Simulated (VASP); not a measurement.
## V2N3: single point with PBEsol

The system is V2N3.

```
V N
1.0
     2.77979    0.00000    0.00000
    -1.38989    2.35922    0.00000
     0.00000    0.00000    6.19635
V N
2 3
Direct
  0.66667 0.33333 0.30212
  0.33333 0.66667 0.69788
  0.00000 0.00000 0.50000
  0.00000 0.00000 0.10744
  0.00000 0.00000 0.89256
```

This cell differs from its parent crystal: strain -0.0200 x Voigt [0, 1, 0, 0, 0, 0].

- Program: VASP 6.6.1
- Task: single point
- Functional: PBEsol
- Potentials or basis: VASP PAW PBE potentials, release 64 (V_sv, N)
- Cutoff: 520 eV
- k mesh: 18 × 18 × 8
- Occupations: gaussian, width 0.15 eV
- Spin: no spin polarisation

```json
{"Pressure": "7.1 GPa", "Largest force": "0.141 eV/Å", "Band gap on the k mesh": "zero (an odd number of electrons rules out a gap without spin polarisation)"}
```

Forces on the atoms (eV/Å):
```
V    0.000 -0.121 -0.074
V    0.000  0.121  0.074
N    0.000  0.000  0.000
N    0.000  0.046 -0.044
N    0.000 -0.046  0.044
```

Stress tensor (GPa, compression positive):
```
 4.29  0.00  0.00
 0.00 12.60 -0.05
 0.00 -0.05  4.45
```

Levels at points of the mesh, in eV from the Fermi level:
```csv
k point,band 19,band 20,band 21,band 22,band 23,band 24
"(0.00, 0.00, 0.00)",-1.94,-0.65,0.41,0.50,1.11,2.12
"(0.50, 0.00, 0.00)",-1.34,-1.28,0.19,1.96,2.18,2.64
"(0.00, 0.50, 0.00)",-1.45,-1.32,0.31,2.03,2.22,2.64
"(0.00, 0.00, 0.50)",-1.21,-1.12,0.16,0.32,1.14,1.36
"(0.50, 0.00, 0.50)",-1.91,-0.52,0.28,1.87,2.46,2.60
"(0.00, 0.50, 0.50)",-1.87,-0.62,0.36,1.92,2.45,2.58
```

Run time: 5.9 min on 1 thread of Intel(R) Xeon(R) 6975P-C (Granite Rapids), with other jobs on the host, peak memory 0.67 GiB.

Caveat: the cell differs from its parent crystal (strain -0.0200 x Voigt [0, 1, 0, 0, 0, 0]); the cell stands under pressure; the PAW data sets were made with another functional, which shifts forces and pressure a little; the run has no spin polarisation.
